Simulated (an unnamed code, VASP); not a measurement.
## Two plane-wave programs on CuI

File INCAR:

```
SYSTEM = CuI
ALGO = Normal
EDIFF = 1E-6
ENCUT = 520
GGA = PE
ISIF = 2
ISMEAR = -1
LASPH = .True.
LCHARG = .False.
LREAL = .False.
LWAVE = .False.
NBANDS = 26
NELM = 80
PREC = Accurate
SIGMA = 0.05
```

The input KPOINTS:

```
k-points
0
Gamma
  7 7 7
  0 0 0
```

The input POSCAR:

```
CuI
1.0
    2.2074159194      1.2744521753      6.8377690325
   -2.2074159194      1.2744521753      6.8377690325
    0.0000000000     -2.5489043505      6.8377690325
I Cu
2 2
Direct
    0.5005020000      0.5095090000      0.4925390000
   -0.0132280000     -0.0011330000      0.0096550000
    0.8749650000      0.8697280000      0.8845480000
    0.1271270000      0.1238390000      0.1162370000
```

Contents of input.yaml:

```yaml
crystal:
  lattice:
    - [2.2074159194, 1.2744521753, 6.8377690325]
    - [-2.2074159194, 1.2744521753, 6.8377690325]
    - [0.0, -2.5489043505, 6.8377690325]
  atoms:
    - { symbol: I, position: [0.500502, 0.509509, 0.492539] }
    - { symbol: I, position: [-0.013228, -0.001133, 0.009655] }
    - { symbol: Cu, position: [0.874965, 0.869728, 0.884548] }
    - { symbol: Cu, position: [0.127127, 0.123839, 0.116237] }
hamiltonian:
  xc: pbe
  pseudopotentials: { kind: paw }
kpoints:
  mp_grid: { grid: [7, 7, 7] }
scf:
  occupations: { method: fermi_dirac, width: 0.05 }
output:
  forces: true
  stress: true
  eigenvalues: true
```

Change from the starting cell: atoms moved at random, drawn with an rms of 0.05 Å.

Alike in both runs: task single point; functional PBE; k mesh 7 × 7 × 7; occupations fermi-dirac, width 0.05 eV; no spin polarisation.

```csv
,VASP,unnamed code
version,VASP 6.6.1,unnamed code
potentials or method,"VASP PAW PBE potentials, release 64 (I, Cu)",unnamed-code PAW
plane-wave cutoff (eV),520,420
valence electrons in the cell,36,72
```

```csv
,VASP,unnamed code,unnamed code less VASP
gap on the k mesh at the Fermi level (eV),none,none,-
pressure (GPa),0.8,0.7,-0.03
"traceless stress, the component that is largest in VASP (GPa)",0.31,0.30,-0.007
rms of the force components (eV/Å),0.094,0.094,-0.0003
```

Atom by atom the forces differ by 0.003 eV/Å (rms over components). A gap of «none» marks a metal or a gap that the smearing closes. VASP's potentials hold 36 valence electrons a cell and the unnamed code's 72, so a difference there can come from the potentials and not from the codes.

Spin-orbit coupling is off throughout.

Run times:

|  | VASP | unnamed code |
| --- | --- | --- |
| wall time | not given | 73 s |
| run on | 1 core | 2 threads |
| processor | AMD EPYC 9R45 (Zen 5) | Intel Xeon at 2.5 GHz (Skylake/Cascade Lake) |
| launch command | `mpirun -np 1 vasp_std > vasp.out` | `dft run input.yaml --threads 2 --pin off --max-ram 5120MiB --backend cpu --events-out ev --progress --plain --runs-dir out` |

Each run was timed once on a shared host, so it is rough. A time includes anything else that the run computed. The unnamed code was a development build. These times show the scale of the cost.
